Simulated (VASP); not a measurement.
Here is a VASP 6.6.1 calculation.

The input INCAR:

```
ALGO = Normal
EDIFF = 1E-6
ENCUT = 500
GGA = PS
GGA_COMPAT = F
ISIF = 2
ISMEAR = 1
LASPH = T
LCHARG = F
LREAL = F
LWAVE = F
NBANDS = 21
NELM = 120
PREC = Accurate
SIGMA = 0.1
```

Contents of KPOINTS:

```
k-points
0
Gamma
  5 5 4
```

Contents of POSCAR:

```
TiH
1.0
    2.9474900000      0.0000000000      0.0000000000
    0.0000000000      2.9474900000      0.0000000000
    0.0000000000      0.0000000000      4.5681400000
Ti H
2 2
Direct
    0.5308100000      0.0181700000      0.4770054626
    0.9962100000      0.5131300000      0.0159000000
    0.0089300000      0.9767900000      0.2512800000
    0.0058400000      0.9969000000      0.7335500000
```

Potentials or basis: VASP PAW PBE potentials, release 64 (Ti_sv, H).

Run with:

```sh
$ cat potpaw_PBE.64/Ti_sv/POTCAR potpaw_PBE.64/H/POTCAR > POTCAR
$ mpirun -np 1 vasp_std > vasp.out
```

Predict the pressure.

-1.7 GPa.

Estimate the largest force.

1.498 eV/Å.

Forces in eV/Å, atoms in the order of the input:
```
Ti  -0.958 -0.140  0.929
Ti   0.221 -0.783 -1.258
H    0.450  0.752 -0.078
H    0.287  0.172  0.407
```

Caveat: the k points lie up to 0.43 Å⁻¹ apart; the PAW data sets were made with another functional, which shifts forces and pressure a little.

Cost: the PBEsol single point behind this (4 atoms in its input) took 47 s of wall time on one MPI rank of Intel Xeon 8259CL. The host was shared with other jobs.
